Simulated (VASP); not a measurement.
Wanted: the native input for a VASP 6.6.1 run.

```yaml
Task: single point
Functional: PBE
Potentials_or_basis: VASP PAW PBE potentials, release 64 (Mg, S)
Cutoff: 600 eV
k_mesh: 6 × 6 × 4
Occupations: gaussian, width 0.1 eV
Spin: no spin polarisation
Dipole_correction: no
Further_INCAR_settings: ALGO = Normal; EDIFF = 1e-06; NBANDS = 16
```

The structure of MgS lies in POSCAR:

```
MgS
1.0
    3.6978439462      0.0000000000      0.0000000000
    0.0000000000      3.6978439462      0.0000000000
    0.0000000000      0.0000000000      5.2295410522
Mg S
2 2
Direct
    0.0000000000      0.0000000000      0.0000000000
    0.5000000000      0.5000000000      0.5000000000
    0.5000000000      0.5000000000      0.0000000000
    0.0000000000      0.0000000000      0.5000000000
```

These files were run (other wordings do the same):

INCAR

```
PREC = Accurate ; ENCUT = 600
EDIFF = 1E-6 ; ISMEAR = 0
SIGMA = 0.1 ; LREAL = False
LASPH = True ; NELM = 120
ALGO = Normal ; ISIF = 2
LWAVE = False ; LCHARG = True
GGA = PE ; LELF = True
LVHAR = True ; NBANDS = 16
GGA_COMPAT = False
```

KPOINTS

```
Automatic mesh
0
Gamma
  6 6 4
```

Potentials or basis: VASP PAW PBE potentials, release 64 (Mg, S).

Run with:

```bash
$ cat potpaw_PBE.64/Mg/POTCAR potpaw_PBE.64/S/POTCAR > POTCAR
$ mpirun -np 1 vasp_std > vasp.out
```

Results of the run:

```yaml
Pressure: -0.3 GPa
Band_gap_on_the_k_mesh: 2.74 eV
```

Run time: 50 s on 1 thread of Intel Xeon 8481C, with other jobs on the host, peak memory 0.2 GiB.
